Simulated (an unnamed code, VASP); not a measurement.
## Two plane-wave programs on Si

Contents of INCAR:

```
ALGO = Normal ; EDIFF = 1E-6
ENCUT = 520 ; GGA = PE
ISIF = 2 ; ISMEAR = 0
LASPH = T ; LCHARG = F
LREAL = F ; LWAVE = F
NBANDS = 16 ; NELM = 100
PREC = Accurate ; SIGMA = 0.05
```

File KPOINTS:

```
k-points
0
Gamma
  12 12 12
```

File POSCAR:

```
Si
1.0
   -3.2412606042      3.2412606042      1.9470252449
    3.2412606042     -3.2412606042      1.9470252449
    3.2412606042      3.2412606042     -1.9470252449
Si
4
Direct
    0.1786105079      0.1786105079      0.3572210158
    0.8213894921      0.8213894921      0.6427789842
    0.1786105079      0.8213894921      0.0000000000
    0.8213894921      0.1786105079      0.0000000000
```

Input for the unnamed code:

```yaml
crystal:
  lattice:
    - [-3.2412606042, 3.2412606042, 1.9470252449]
    - [3.2412606042, -3.2412606042, 1.9470252449]
    - [3.2412606042, 3.2412606042, -1.9470252449]
  atoms:
    - { symbol: Si, position: [0.1786105079, 0.1786105079, 0.3572210158] }
    - { symbol: Si, position: [0.8213894921, 0.8213894921, 0.6427789842] }
    - { symbol: Si, position: [0.1786105079, 0.8213894921, 0.0] }
    - { symbol: Si, position: [0.8213894921, 0.1786105079, 0.0] }
basis:
  ecutwfc: 420
kpoints:
  mp_grid: { grid: [12, 12, 12] }
hamiltonian:
  xc: pbe
  pseudopotentials: { kind: paw, paw: { folder: soft_1 } }
scf:
  occupations: { method: gaussian, width: 0.05 }
output:
  forces: true
  stress: true
  eigenvalues: true
  write_density: true
  write_potential: true
  elf: true
  volumetric_format: npy
```

Alike in both runs: task single point; functional PBE; k mesh 12 × 12 × 12; occupations gaussian, width 0.05 eV; no spin polarisation.

|  | VASP | unnamed code |
| --- | --- | --- |
| version | VASP 6.6.1 | unnamed code |
| potentials or method | VASP PAW PBE potentials, release 64 (Si) | scalar-relativistic, plane waves, PAW |
| plane-wave cutoff (eV) | 520 | 420 |
| valence electrons in the cell | 16 | 16 |

|  | VASP | unnamed code | unnamed code less VASP |
| --- | --- | --- | --- |
| gap on the k mesh at the Fermi level (eV) | none | none | - |
| pressure (GPa) | 5.0 | 5.1 | +0.07 |
| traceless stress, the component that is largest in VASP (GPa) | -5.07 | -5.05 | +0.016 |
| rms of the force components (eV/Å) | 0.362 | 0.363 | +0.0015 |

Atom by atom the forces differ by 0.002 eV/Å (rms over components). A gap of «none» marks a metal or a gap that the smearing closes.

Cost of the runs:

|  | unnamed code | VASP |
| --- | --- | --- |
| wall time | 12 s | not given |
| run on | 1 thread | 1 core |
| processor | AMD EPYC 7R43 (Zen 3) | Intel Xeon 8259CL |
| launch command | `dft run input.yaml --threads 1 --pin off --max-ram 2048MiB --backend cpu --events-out ev --progress --plain --runs-dir out` | `mpirun -np 1 vasp_std > vasp.out` |

Each run was timed once on a shared host, so it is rough. A run may also have computed things that aren't shown. The unnamed code was a development build.
